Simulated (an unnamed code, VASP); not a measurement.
## One calculation of TiZn7F16, two programs

```xyz
24
Lattice="9.4076 0.0000 0.0000 4.7038 4.7038 0.0000 4.7038 0.0000 6.2672" Properties=species:S:1:pos:R:3 pbc="T T T"
Ti    4.7038    4.7038    0.0000
Zn    9.4076    4.7038    3.0891
Zn    9.4076    4.7038    0.0000
Zn   14.1114    4.7038    3.1781
Zn   11.7595    2.3519    1.5886
Zn    7.0557    2.3519    4.6786
Zn    7.0557    2.3519    1.5778
Zn   11.7595    2.3519    4.6894
F     1.4578    1.4578    0.0000
F     6.1280    1.4242    3.1389
F     6.1369    1.4331    0.0000
F    10.8318    1.4242    3.1283
F    10.3345    3.7769    1.5451
F    15.0383    3.7769    4.7221
F     5.6459    3.7617    1.6538
F    10.3497    3.7617    4.6134
F     3.2460    3.2460    0.0000
F     7.9834    3.2796    3.1389
F     7.9745    3.2707    0.0000
F    12.6872    3.2796    3.1283
F     3.7769    0.9269    1.5451
F     8.4807    0.9269    4.7221
F     8.4655    0.9421    1.6538
F    13.1693    0.9421    4.6134
```

Alike in both runs: task single point; functional PBEsol; k mesh 4 × 4 × 4; occupations gaussian, width 0.05 eV; no spin polarisation; Hubbard terms Ti d U = 3.0 eV.

|  | VASP | unnamed code |
| --- | --- | --- |
| version | VASP 6.6.1 | unnamed code |
| potentials or method | VASP PAW PBE potentials, release 64 (Ti_sv, Zn, F) | scalar-relativistic, plane waves, PAW |
| plane-wave cutoff (eV) | 520 | 420 |
| valence electrons in the cell | 208 | 208 |

```csv
,VASP,unnamed code,unnamed code less VASP
gap on the k mesh at the Fermi level (eV),none,none,-
pressure (GPa),3.5,2.7,-0.80
"traceless stress, the component that is largest in VASP (GPa)",1.34,1.15,-0.192
rms of the force components (eV/Å),0.267,0.210,-0.0565
```

VASP's potentials were made for PBE, not for PBEsol. The programs project onto different local orbitals, so the same U acts differently, and such runs can settle in different states. Atom by atom the forces differ by 0.064 eV/Å (rms over components). A gap of «none» marks a metal or a gap that the smearing closes. The unnamed code's warnings: filled band counts differ across k points.

Run times:

|  | VASP | unnamed code |
| --- | --- | --- |
| wall time | not given | 12 s |
| run on | 1 MPI rank | 8 threads |
| processor | Intel Xeon Platinum 8481C (Sapphire Rapids) | Intel Xeon Platinum 8259CL (Skylake/Cascade Lake) |
| GPUs | 1 NVIDIA H100 GPU | none |
| launch command | `mpirun -np 1 vasp_std > vasp.out` | `dft run input.yaml --threads 8 --pin off --max-ram 16384MiB --backend cpu --events-out ev --progress --plain --runs-dir out` |

Each run was timed once on a shared host, so it is rough. A time includes anything else that the run computed. The unnamed code was a development build. These times show the scale of the cost.
